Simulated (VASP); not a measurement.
Runs of VASP 6.6.1 on RbCo3Ag. The structure is that of space group Pm-3m (No. 221), or close to it. The cells are those of the table. The cell was generated, and may not be a known phase.

```tsv
task	cell	k mesh	cutoff (eV)	gap on the mesh (eV)	pressure (GPa)	moment (μB)
single point	a = 4.962 Å, 5 atoms	8 × 8 × 8	520	none	-0.1	6.38
relaxation of cell and atoms	relaxed from a = 4.280 Å, 5 atoms	4 × 4 × 4	600	none	0.0	6.81
single point	a = 4.280 Å, 5 atoms	4 × 4 × 4	600	none	(a)	4.52
single point	a = 4.965 Å, 5 atoms	4 × 4 × 4	520	none	(b)	6.80
```

Alike in all rows: level PBE; potentials or basis VASP PAW PBE potentials, release 64 (Rb_sv, Co, Ag); spin collinear, ferromagnetic start; smearing gaussian 0.1 eV.

**Question.** Estimate the missing entries.

**Answer.** (a) 45.0; (b) 0.2.

Caveats: some runs use coarse meshes.

A k mesh can miss the band edges, and the runs leave out spin-orbit coupling on Ag, Rb.

A gap of «none» marks levels without a gap at the run's occupations.

Wall time of the runs with 5 atoms in the input: PBE single point (3 runs), 76 s to 6 min each; PBE cell relaxation, 7.7 min. They ran on one MPI rank of Intel Xeon 8481C or Intel Xeon Platinum 8259CL (Skylake/Cascade Lake). This isn't a like-for-like benchmark. The hosts were shared with other jobs, which can slow a run.
